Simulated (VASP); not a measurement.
Input of a VASP 6.6.1 run:

File INCAR:

```
SYSTEM = LuGaP2
ALGO = Normal
EDIFF = 1E-6
ENCUT = 520
GGA = PE
ISIF = 2
ISMEAR = -1
LASPH = .True.
LCHARG = .False.
LREAL = Auto
LWAVE = .False.
NBANDS = 110
NELM = 60
PREC = Accurate
SIGMA = 0.069
```

The input KPOINTS:

```
k-points
0
Gamma
  2 2 2
  0 0 0
```

POSCAR

```
LuGaP2
1.0
    7.5394575797      0.0000000000      0.0000000000
    0.0000000000      7.5394575797      0.0000000000
    0.0000000000      0.0000000000      5.5387272645
Ga P Lu
4 8 4
Direct
    0.0313238714      0.0074185708      0.0324440962
   -0.0231364124      0.5281056307     -0.0846902145
    0.4956213309     -0.0416260715     -0.0347735122
    0.5156848432      0.5413816520      0.0207726423
   -0.0169118267      0.0043017684      0.5447991670
    0.1674815445      0.3035003481      0.0254838329
   -0.0237493212      0.5068001192      0.4637399311
    0.2392888322      0.7446233288     -0.0470508815
    0.4853993754      0.0192735351      0.4028651157
    0.7126606846      0.1728531511     -0.0501012212
    0.4850612874      0.5310371413      0.4531560917
    0.8048995483      0.7427399041      0.0283229328
    0.2303178951      0.2583768102      0.5559262720
    0.2556380190      0.7686050274      0.4553157936
    0.7488004197      0.2358564898      0.4748863546
    0.7364799047      0.7535337841      0.5024822251
```

Potentials or basis: VASP PAW PBE potentials, release 64 (Ga_d, P, Lu).

The run is started by

```sh
$ cat potpaw_PBE.64/Ga_d/POTCAR potpaw_PBE.64/P/POTCAR potpaw_PBE.64/Lu/POTCAR > POTCAR
$ mpirun -np 1 vasp_std > vasp.out
```

(1) Estimate the band gap on the k mesh.

(2) Estimate the largest force.

(3) Predict the pressure.

Answers

(1) zero (bands 96 and 97 overlap by 0.35 eV).

(2) 2.672 eV/Å.

(3) 5.3 GPa.

Caveat: the k points lie up to 0.57 Å⁻¹ apart; the atoms stand as in a frame of molecular dynamics; semilocal functionals underestimate gaps, and a narrow one can read as zero; spin-orbit coupling is left out, which moves the levels of the heavy elements; forces of over 1 eV/Å act on the atoms, so gaps and moduli don't describe the material at rest.

The PBE single point behind this (16 atoms in its input) took 5.5 min (wall time) on one MPI rank of AMD EPYC 9R45 (Zen 5). The host was shared with other jobs, which can slow a run.
